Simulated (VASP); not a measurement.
## CuO: single point with PBEsol

Crystal: CuO.

```
CELL_PARAMETERS angstrom
2.89529 -0.01585 -0.00379
0.02344 2.89522 -0.00376
0.01069 0.01059 5.08955
ATOMIC_POSITIONS crystal
Cu 0.00000 0.50000 0.00000
Cu 0.50000 0.00000 0.50000
O 0.99970 0.00030 0.75000
O 0.00030 0.99970 0.25000
```

```
Program                : VASP 6.6.1
Task                   : single point
Functional             : PBEsol
Potentials or basis    : VASP PAW PBE potentials, release 64 (Cu, O)
Cutoff                 : 520 eV
k mesh                 : 9 × 9 × 5
Occupations            : fermi-dirac, width 0.05 eV
Spin                   : no spin polarisation
Dipole correction      : no
Further INCAR settings : ALGO = Normal; EDIFF = 1e-07; NBANDS = 25
```

```yaml
Pressure: 0.8 GPa
Band_gap_on_the_k_mesh: zero (bands 17 and 18 overlap by 0.99 eV)
```

Stress tensor (GPa, compression positive):
```
 0.62 -0.02 -0.01
-0.02  0.62 -0.01
-0.01 -0.01  1.04
```

Levels at points of the mesh, in eV from the Fermi level:
```tsv
k point	band 13	band 14	band 15	band 16	band 17	band 18	band 19	band 20	band 21	band 22
(0.00, 0.00, 0.00)	-2.49	-2.47	-2.37	-1.97	0.72	0.73	1.48	6.03	7.45	13.27
```

It took 44 s on 1 thread of Intel(R) Xeon(R) 6975P-C (Granite Rapids), with other jobs on the host, peak memory 0.23 GiB.

Caveat: the PAW data sets were made with another functional, which shifts forces and pressure a little; semilocal functionals often make such compounds metallic where correlation or magnetic order opens a gap, which also shifts bond lengths. With open d or f shells a metallic result of PBEsol can be an artefact of self-interaction; +U or a hybrid may open a gap.
